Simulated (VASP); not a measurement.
Here is a VASP 6.6.1 calculation.

File INCAR:

```
SYSTEM = AlCo
  PREC = Accurate
  ENCUT = 600
  EDIFF = 1E-7
  ISMEAR = -1
  SIGMA = 0.08
  LREAL = .False.
  LASPH = .True.
  NELM = 100
  ALGO = Normal
  ISIF = 3
  LWAVE = .False.
  LCHARG = .False.
  GGA = PE
  IBRION = 2
  NSW = 60
  EDIFFG = -0.005
  PSTRESS = 250.0
```

The input KPOINTS:

```
Automatic mesh
0
Gamma
  14 14 14
  0 0 0
```

Contents of POSCAR:

```
AlCo
1.0
    0.0000000000      2.2775511860      2.2775511860
    2.2775511860      0.0000000000      2.2775511860
    2.2775511860      2.2775511860      0.0000000000
Co Al
1 1
Direct
    0.0000000000      0.0000000000      0.0000000000
    0.5000000000      0.5000000000      0.5000000000
```

Potentials or basis: VASP PAW PBE potentials, release 64 (Co, Al).

Command:

```console
$ cat potpaw_PBE.64/Co/POTCAR potpaw_PBE.64/Al/POTCAR > POTCAR
$ mpirun -np 1 vasp_std > vasp.out
```

(1) Estimate the relaxed cell.

(2) What does it give for the relaxed volume?

(3) Predict the band gap on the k mesh.

## Answers

(1) a = 3.220 Å, b = 3.220 Å, c = 3.220 Å, α = 60.00°, β = 60.00°, γ = 60.00°.

(2) 11.80 Å³/atom.

(3) zero (bands 6 and 7 overlap by 0.28 eV).

Caveat: the cell is relaxed towards a set pressure, so the run minimises the enthalpy, not the energy; the run has no spin polarisation.

Time and hardware: the PBE cell relaxation behind this (2 atoms in its input) needed 42 s of wall time on one MPI rank of Intel Xeon 6975P-C (Granite Rapids). The host was shared with other jobs.
